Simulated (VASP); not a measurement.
# Si (I4_1/amd) in VASP: relaxation of cell and atoms with PBE0

Aim: the relaxation of cell and atoms of Si with PBE0.

All numbers are computed with VASP 6.6.1; they aren't measurements. Logs are shortened: lines on timing, memory, paths and dates and some standing lists are left out, and cuts for length are marked.

## (1) The cell of the first run

It takes space group I4_1/amd (No. 141, tetragonal). The conventional cell has a = 3.777 Å, b = 3.777 Å, c = 5.235 Å, α = 90.00°, β = 90.00°, γ = 90.00°. Within 3.0 Å of Si (site symmetry -4m2) lie 4 Si at 2.30 Å.

## (2) Relaxation of cell and atoms, PBE0

File POSCAR:

```
Si
1.0
    0.0000000000      2.6706167329      2.6177349785
    2.6706167329      0.0000000000      2.6177349785
    2.6706167329      2.6706167329      0.0000000000
Si
2
Direct
    0.0000000000      0.0000000000      0.0000000000
    0.2500000000      0.2500000000      0.2500000000
```

File INCAR.step1:

```
SYSTEM = Si
PREC = Accurate
ENCUT = 500
EDIFF = 1E-5
ISMEAR = 0
SIGMA = 0.01
LREAL = .FALSE.
LASPH = .TRUE.
NELM = 120
ALGO = Normal
LWAVE = .TRUE.
LCHARG = .FALSE.
GGA = PE
NBANDS = 11
GGA_COMPAT = .FALSE.
IBRION = 2
ISIF = 3
EDIFFG = -0.005
NELMIN = 4
NSW = 100
```

File INCAR.step2:

```
SYSTEM = Si
PREC = Accurate
ENCUT = 500
EDIFF = 1E-7
ISMEAR = 0
SIGMA = 0.01
LREAL = .FALSE.
LASPH = .TRUE.
NELM = 120
ALGO = Normal
ISIF = 3
LWAVE = .FALSE.
LCHARG = .FALSE.
GGA = PE
LHFCALC = .TRUE.
AEXX = 0.25
PRECFOCK = Normal
IBRION = 2
NSW = 80
EDIFFG = -0.01
ISTART = 1
GGA_COMPAT = .FALSE.
NELMIN = 4
```

File KPOINTS:

```
Automatic mesh
0
G
  3 3 3
  0 0 0
```

Potentials or basis: VASP PAW PBE potentials, release 64 (Si).

On the command line:

```console
$ cat potpaw_PBE.64/Si/POTCAR > POTCAR
$ cp INCAR.step1 INCAR
$ mpirun -np 1 vasp_std > vasp.out
$ cp INCAR.step2 INCAR
$ mpirun -np 1 vasp_std > vasp.out
```

OUTCAR:

```text
SYSTEM = Si
   PREC = Accurate
   ENCUT = 500
   EDIFF = 1E-7
   ISMEAR = 0
   LREAL = .FALSE.
   LASPH = .TRUE.
   NELM = 120
   ISIF = 3
   GGA = PE
   LHFCALC = .TRUE.
   AEXX = 0.25
   PRECFOCK = Normal
   IBRION = 2
   NSW = 80
   EDIFFG = -0.01
   ISTART = 1
   NELMIN = 4

 ion  position               nearest neighbor table
   1  0.000  0.000  0.000-   2 2.30   2 2.30   2 2.30   2 2.30
   2  0.250  0.250  0.250-   1 2.30   1 2.30   1 2.30   1 2.30

  LATTYP: Found a body centered tetragonal cell.
 ALAT       =     3.7768224036
 C/A-ratio  =     1.3862102576

  Lattice vectors:

 A1 = (   0.0000000000,  -2.6706167329,  -2.6177349785)
 A2 = (   0.0000000000,   2.6706167329,  -2.6177349785)
 A3 = (   2.6706167329,   0.0000000000,   2.6177349785)

Analysis of symmetry for initial positions (statically):
=====================================================================
 Subroutine PRICEL returns:
 Original cell was already a primitive cell.

 Routine SETGRP: Setting up the symmetry group for a
 body centered tetragonal supercell.

 Subroutine GETGRP returns: Found 16 space group operations
 (whereof  8 operations were pure point group operations)
 out of a pool of 16 trial point group operations.

The static configuration has the point symmetry D_2d.
 The point group associated with its full space group is D_4h.

Analysis of symmetry for dynamics (positions and initial velocities):
=====================================================================
 Subroutine PRICEL returns:
 Original cell was already a primitive cell.

 Routine SETGRP: Setting up the symmetry group for a
 body centered tetragonal supercell.

 Subroutine GETGRP returns: Found 16 space group operations
 (whereof  8 operations were pure point group operations)
 out of a pool of 16 trial point group operations.

The dynamic configuration has the point symmetry D_2d.
 The point group associated with its full space group is D_4h.

 Subroutine INISYM returns: Found 16 space group operations
 (whereof  8 operations are pure point group operations),
 and found     1 'primitive' translations

----------------------------------------------------------------------------------------

                                     Primitive cell

  volume of cell :      37.3404

  direct lattice vectors                    reciprocal lattice vectors
     0.000000000  2.670616733  2.617734979    -0.187222672  0.187222672  0.191004821
     2.670616733  0.000000000  2.617734979     0.187222672 -0.187222672  0.191004821
     2.670616733  2.670616733  0.000000000     0.187222672  0.187222672 -0.191004821

  length of vectors
     3.739616311  3.739616311  3.776822404     0.326477410  0.326477410  0.326477410

  position of ions in fractional coordinates (direct lattice)
     0.000000000  0.000000000  0.000000000
     0.250000000  0.250000000  0.250000000

  ion indices of the primitive-cell ions
   primitive index   ion index
                 1           1
                 2           2

----------------------------------------------------------------------------------------

 KPOINTS: Automatic mesh

Automatic generation of k-mesh.
 Grid dimensions read from file:
 generate k-points for:    3    3    3

 Generating k-lattice:

  Cartesian coordinates                     Fractional coordinates (reciprocal lattice)
    -0.062407557  0.062407557  0.063668274     0.333333333  0.000000000  0.000000000
     0.062407557 -0.062407557  0.063668274     0.000000000  0.333333333  0.000000000
     0.062407557  0.062407557 -0.063668274    -0.000000000 -0.000000000  0.333333333

  Length of vectors
     0.108825803  0.108825803  0.108825803

  Shift w.r.t. Gamma in fractional coordinates (k-lattice)
     0.000000000  0.000000000  0.000000000

 Subroutine IBZKPT returns following result:
 ===========================================

 Found      6 irreducible k-points:

 Following reciprocal coordinates:
            Coordinates               Weight
  0.000000  0.000000  0.000000      1.000000
  0.333333  0.000000  0.000000      8.000000
  0.333333  0.333333  0.000000      2.000000
 -0.333333  0.333333  0.000000      4.000000
  0.333333  0.000000  0.333333      4.000000
 -0.333333 -0.000000  0.333333      8.000000
   k-points           NKPTS =      6   k-points in BZ     NKDIM =     27   number of bands    NBANDS=      8
   number of dos      NEDOS =    301   number of ions     NIONS =      2
   total plane-waves  NPLWV =  21952
   dimension x,y,z NGX =    28 NGY =   28 NGZ =   28
   dimension x,y,z NGXF=    56 NGYF=   56 NGZF=   56
   ions per type =               2
   NGX,Y,Z   is equivalent  to a cutoff of  12.45, 12.45, 12.32 a.u.
   NGXF,Y,Z  is equivalent  to a cutoff of  24.89, 24.89, 24.65 a.u.
 SYSTEM =  Si
   PREC   = accura    normal or accurate (medium, high low for compatibility)
   ISTART =      1    job   : 0-new  1-cont  2-samecut
   ICHARG =      0    charge: 1-file 2-atom 10-const
   ISPIN  =      1    spin polarized calculation?
   LNONCOLLINEAR =      F non collinear calculations
   LSORBIT =      F    spin-orbit coupling
   LASPH  =      T    aspherical Exc in radial PAW
   ENCUT  =  500.0 eV  36.75 Ry    6.06 a.u.   6.82  6.82  6.89*2*pi/ulx,y,z
   NELM   =    120;   NELMIN=  4; NELMDL=  0     # of ELM steps
   EDIFF  = 0.1E-06   stopping-criterion for ELM
   LREAL  =      F    real-space projection
   EDIFFG = -.1E-01   stopping-criterion for IOM
   NSW    =     80    number of steps for IOM
   IBRION =      2    ionic relax: 0-MD 1-quasi-New 2-CG
   NFREE  =      1    steps in history (QN), initial steepest desc. (CG)
   ISIF   =      3    stress and relaxation
   ISYM   =      3    0-nonsym 1-usesym 2-fastsym
   POTIM  = 0.5000    time-step for ionic-motion
   TEBEG  =    0.0;   TEEND  =   0.0 temperature during run
   PSTRESS=    0.0 pullay stress
   NELECT =       8.0000    total number of electrons
   NUPDOWN=      -1.0000    fix difference up-down
   EMIN   =  10.00;   EMAX   =-10.00  energy-range for DOS
   EFERMI =   0.00;   METHOD = LEGACY
   ISMEAR =     0;   SIGMA  =   0.01  broadening in eV -4-tet -1-fermi 0-gaus
   EFERMI_NEDOS =   21; number of points for ismear=-14 and -15
   IALGO  =     38    algorithm
   IMIX   =      1    mixing-type and parameters
     AMIX     =   0.40;   BMIX     =  1.00
     AMIX_MAG =   1.60;   BMIX_MAG =  1.00
  volume/ion in A,a.u.               =      18.67       125.99
  Fermi-wavevector in a.u.,A,eV,Ry     =   0.979592  1.851160 13.056157  0.959600
  Thomas-Fermi vector in A             =   2.110457
   LORBIT       =      0    0 simple, 1 ext, 2 COOP (PROOUT), +10 PAW based schemes
   GGA     = PE    functional components
   LHFCALC =     T    Hartree Fock is set to
   PRECFOCK=normal    Normal, Fast or Accurate (Low or Medium for compatibility)
   ENCUT4O =  -1.0   cutoff for four orbital integrals eV
   NKREDX  =     1    reduce k-point grid by
   NKREDY  =     1    reduce k-point grid by
   NKREDZ  =     1    reduce k-point grid by
   AEXX    =    0.2500 exact exchange contribution
   HFSCREEN=    0.0000 screening length (either q_TF or 0.3 A-1)
   HFSCREENC=   0.0000 screening length for correlation (either q_TF or 0.3 A-1)
   ENCUTFOCK=  -1.0 apply spherical cutoff to Coloumb kernel
   IVDW    =     0    specifies the selected vdW correction
   LEPSILON=     F    determine dielectric tensor
   LRPA    =     F    only Hartree local field effects (RPA)
 conjugate gradient relaxation of ions
 non-spin polarized calculation
 Gauss-broadening in eV      SIGMA  =   0.01
  energy-cutoff  :      500.00
  volume of cell :       37.34
 maximum number of plane-waves:       960
  NGX = 24; NGY = 24; NGZ = 24

--------------------------------------- Ionic step        1  -------------------------------------------

 number of electron       8.0000000 magnetization

 Free energy of the ion-electron system (eV)
  ---------------------------------------------------
  ext. energy  EPLUGINS =         0.00000000
  ---------------------------------------------------
  free energy    TOTEN  =       -12.98772059 eV

  energy without entropy =      -12.98772059  energy(sigma->0) =      -12.98772059

------------------------ aborting loop because EDIFF is reached ----------------------------------------

  FORCE on cell =-STRESS in cart. coord.  units (eV):
  Direction    XX          YY          ZZ          XY          YZ          ZX
  --------------------------------------------------------------------------------------
  -------------------------------------------------------------------------------------
  Total        2.2524958      2.2524958      2.7439317      0.0000000     -0.0000000      0.0000000
  in kB       96.6486469     96.6486469    117.7348603      0.0000000     -0.0000000      0.0000000
  external PRESSURE =     103.6773847 kB  Pullay stress =       0.0000000 kB
[... 165 lines left out ...]
  energy  without entropy=      -13.0937843457  energy(sigma->0) =      -13.09378435

--------------------------------------- Ionic step        6  -------------------------------------------

 number of electron       8.0000000 magnetization

 Free energy of the ion-electron system (eV)
  ---------------------------------------------------
  ext. energy  EPLUGINS =         0.00000000
  ---------------------------------------------------
  free energy    TOTEN  =       -13.09408296 eV

  energy without entropy =      -13.09408296  energy(sigma->0) =      -13.09408296

 E-fermi :   4.9443     XC(G=0):  -7.3560

 val. band max:        4.8977873170   @ k =   0.0000   0.0000   0.0000
 cond. band min:       7.1268471752   @ k =   0.3333   0.0000   0.3333
 fundamental gap:      2.2290598582
 Fermi energy:         4.9442808667

 k-point     1 :       0.0000    0.0000    0.0000
  band No.  band energies     occupation
      1      -8.2115      2.00000
      2       4.8974      2.00000
      3       4.8978      2.00000
      4       4.8978      2.00000
      5       9.0900      0.00000
      6       9.0900      0.00000
      7       9.0904      0.00000
      8       9.9711      0.00000
[... 82 lines left out ...]
  FREE ENERGIE OF THE ION-ELECTRON SYSTEM (eV)
  ---------------------------------------------------
  free  energy   TOTEN  =       -13.0940829625 eV

  energy  without entropy=      -13.0940829625  energy(sigma->0) =      -13.09408296

 reached required accuracy - stopping structural energy minimisation
```

Run time: 3.2 min. Hardware: 1 thread of AMD EPYC (Zen 3), shared host; peak memory 0.13 GiB.

What came out:

- Free energy: -13.0941 eV
- Relaxed volume: 20.37 Å³/atom
- Relaxed cell: a = 3.862 Å, b = 3.862 Å, c = 3.862 Å, α = 60.00°, β = 60.00°, γ = 60.00°
- Space group after relaxing (to 0.1 Å): Fd-3m (No. 227)
- Energy gained by relaxing: 53.2 meV/atom
- Ionic steps: 6
- Pressure after relaxing: 0.1 GPa
- Band gap on the k mesh: 2.23 eV (least direct gap 4.19 eV)

The path:
```tsv
step	energy change (eV)	largest force (eV/Å)	pressure (GPa)	volume (Å³)
1	0.0000	0.0000	10.37	37.34
2	-0.0251	0.0000	-6.87	44.26
3	-0.1045	0.0000	-0.16	40.82
4	-0.1045	0.0000	0.01	40.75
5	-0.1061	0.0000	0.05	40.74
6	-0.1064	0.0000	0.07	40.73
```

Final structure:
```xyz
2
Lattice="0.0000 2.7308 2.7311 2.7308 0.0000 2.7311 2.7308 2.7308 0.0000" Properties=species:S:1:pos:R:3 pbc="T T T"
Si    0.0000    0.0000    0.0000
Si    1.3654    1.3654    1.3655
```

Levels at points of the mesh, in eV from the valence-band top:
| k point | band 2 | band 3 | band 4 | band 5 | band 6 | band 7 |
| --- | --- | --- | --- | --- | --- | --- |
| (0.00, 0.00, 0.00) | 0.00 | 0.00 | 0.00 | 4.19 | 4.19 | 4.19 |

Caveat: the k points lie up to 0.66 Å⁻¹ apart in the final cell; the PAW data sets were made with another functional, which shifts forces and pressure a little. A k mesh can miss the band edges.
